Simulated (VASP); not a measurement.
# CoSi: single point with PBE

CoSi:

```
Co Si
1.0
     4.44500    0.00000    0.00000
     0.00000    4.44500    0.00000
     0.00000    0.00000    4.44500
Co Si
4 4
Direct
  0.14462 0.14462 0.14462
  0.64462 0.35538 0.85538
  0.85538 0.64462 0.35538
  0.35538 0.85538 0.64462
  0.84307 0.84307 0.84307
  0.34307 0.65693 0.15693
  0.15693 0.34307 0.65693
  0.65693 0.15693 0.34307
```

| Property | Result |
| --- | --- |
| Program | VASP 6.6.1 |
| Task | single point |
| Functional | PBE |
| Potentials or basis | VASP PAW PBE potentials, release 64 (Co, Si) |
| Cutoff | 520 eV |
| k mesh | 8 × 8 × 8 |
| Occupations | fermi-dirac, width 0.05 eV |
| Spin | no spin polarisation |

```yaml
Pressure: -2.1 GPa
Band_gap_on_the_k_mesh: zero (bands 26 and 27 overlap by 0.21 eV)
```

Forces on the atoms (eV/Å):
```
Co   0.001  0.001  0.001
Co   0.001 -0.001 -0.001
Co  -0.001  0.001 -0.001
Co  -0.001 -0.001  0.001
Si  -0.001 -0.001 -0.001
Si  -0.001  0.001  0.001
Si   0.001 -0.001  0.001
Si   0.001  0.001 -0.001
```

Levels at points of the mesh, in eV from the Fermi level:
```
           k point  band 24  band 25  band 26  band 27  band 28  band 29
(0.00, 0.00, 0.00)    -0.80    -0.04    -0.04    -0.04     2.42     2.42
(0.50, 0.00, 0.00)    -0.67    -0.50    -0.50     0.96     0.96     1.43
(0.50, 0.50, 0.00)    -1.01    -0.06    -0.06     0.54     0.54     1.94
(0.50, 0.50, 0.50)    -1.23    -0.25    -0.25    -0.25    -0.25     5.31
```

Run time: 59 s on 1 thread of Intel(R) Xeon(R) 6975P-C (Granite Rapids), on a shared host, peak memory 0.26 GiB.

Caveat: the run has no spin polarisation. Spin polarisation is off, so any magnetic state and its effect on volume and gap are missing.
